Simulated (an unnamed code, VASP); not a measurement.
**Te2Pt: VASP beside the unnamed code**

```
CELL_PARAMETERS angstrom
4.00440 0.00000 0.00000
-2.00220 3.46791 0.00000
0.00000 0.00000 27.73000
ATOMIC_POSITIONS crystal
Te 0.33333 0.66667 0.27218
Te 0.66667 0.33333 0.37217
Pt 0.00000 0.00000 0.32234
```

Alike in both runs: task single point; functional HSE06; k mesh 6 × 6 × 1; occupations gaussian, width 0.04 eV; no spin polarisation.

|  | VASP | unnamed code |
| --- | --- | --- |
| version | VASP 6.6.1 | unnamed code |
| potentials or method | VASP PAW PBE potentials, release 64 (Te, Pt) | scalar-relativistic, plane waves, PAW |
| plane-wave cutoff (eV) | 400 | 420 |
| valence electrons in the cell | 22 | 50 |

The unnamed code gave:

```
gap on the k mesh at the Fermi level (eV) : 1.40
least direct gap on the mesh (eV)         : 1.69
```

**Question.** What did VASP give for the same quantities?

**Answer.** gap on the k mesh at the Fermi level (eV): 1.37; least direct gap on the mesh (eV): 1.66.

With one functional, cell and mesh, what is left measures potentials, basis and numerics. VASP's potentials hold 22 valence electrons a cell and the unnamed code's 50, so a difference there can come from the potentials and not from the codes.

Spin-orbit coupling is off throughout.

Time and hardware:

- unnamed code: 65 s of wall time on 2 threads of an AMD EPYC 9R45 (Zen 5), started by `dft run input.yaml --threads 2 --pin off --max-ram 5120MiB --backend cpu --events-out ev --progress --plain --runs-dir out`.

Each run was timed once on a shared host, so it is rough. A run may also have computed things that aren't shown. The unnamed code was a development build.
